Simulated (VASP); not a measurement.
Runs of VASP 6.6.1 on Rh. The structure is that of space group I4_1/amd (No. 141), or close to it. The cells are those of the table. 

```tsv
potentials or basis	cell	cutoff (eV)	smearing	gap on the mesh (eV)	pressure (GPa)
VASP PAW PBE potentials, release 64 (Rh_pv)	a = 3.179 Å, angles 97.6, 97.6, 137.3°, 2 atoms	520	fermi-dirac 0.08 eV	none	254.9
VASP PAW PBE potentials, release 64 (Rh_sv_GW)	a = 3.179 Å, angles 97.6, 97.6, 137.3°, 2 atoms	620	fermi-dirac 0.08 eV	none	251.8
VASP PAW PBE potentials, release 64 (Rh_pv)	a = 3.178 Å, angles 97.6, 97.6, 137.2°, 2 atoms	520	tetrahedron	none	254.8
VASP PAW PBE potentials, release 64 (Rh_pv)	a = 3.330 Å, angles 97.7, 97.7, 137.0°, 2 atoms	520	fermi-dirac 0.08 eV	none	(a)
```

Alike in all rows: task single point; level PBE; no spin polarisation; k mesh 18 × 18 × 18.

Q: Fill in the values left out.

A: (a) 120.2.

Caveats: the cell stands under pressure; tetrahedron occupations give inexact forces and stress in metals (at least some runs).

A k mesh can miss the band edges, and the runs leave out spin-orbit coupling on Rh.

A gap of «none» marks levels without a gap at the run's occupations.

The runs don't all hold the same shells in valence.

Run times: 4 timed runs behind this (PBE single point; inputs of 2 atoms) took 3 to 5.5 min of wall time each, on one MPI rank of Intel Xeon Platinum 8488C (Sapphire Rapids) or virtual AMD Turin. Launch command: `mpirun -np 1 vasp_std > vasp.out`. The hosts were shared with other jobs, which can slow a run.
